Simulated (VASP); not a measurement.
## CaI: single point with LDA

Crystal: CaI.

```
Ca I
1.0
     4.25458    0.00000    0.00000
    -2.12729    3.68457    0.00000
     0.00000    0.00000    4.69514
Ca I
1 1
Direct
  0.00000 0.00000 0.50000
  0.66667 0.33333 0.00000
```

```yaml
Program: VASP 6.6.1
Task: single point
Functional: LDA
Potentials_or_basis: VASP PAW LDA potentials, release 64 (Ca_sv, I)
Cutoff: 500 eV
k_mesh: 8 × 8 × 6
Occupations: methfessel-paxton, width 0.05 eV
Spin: no spin polarisation
Dipole_correction: no
Further_INCAR_settings: ALGO = Normal; EDIFF = 1e-06; NBANDS = 16
```

- Pressure: -4.1 GPa
- Band gap on the k mesh: zero (an odd number of electrons rules out a gap without spin polarisation)

Levels at points of the mesh, in eV from the Fermi level:
```
           k point  band 6  band 7  band 8  band 9  band 10  band 11  band 12  band 13
(0.00, 0.00, 0.00)   -4.68   -3.61   -3.61   -1.56     0.43     2.01     2.01     2.18
(0.50, 0.00, 0.00)   -6.09   -4.51   -4.05   -0.08     0.88     1.79     1.98     2.60
(0.00, 0.00, 0.50)   -6.29   -3.51   -3.51    1.21     1.35     1.35     1.87     2.00
(0.50, 0.00, 0.50)   -5.70   -5.39   -4.16   -0.51     1.48     2.02     2.86     3.02
```

It took 25 s on 1 thread of Intel Xeon 8481C, with other jobs on the host, peak memory 0.19 GiB.

Caveat: the cell stands under tension; spin-orbit coupling is left out, which moves the levels of the heavy elements; an odd number of electrons without spin polarisation forces a metal; a magnetic or distorted state may lie lower.
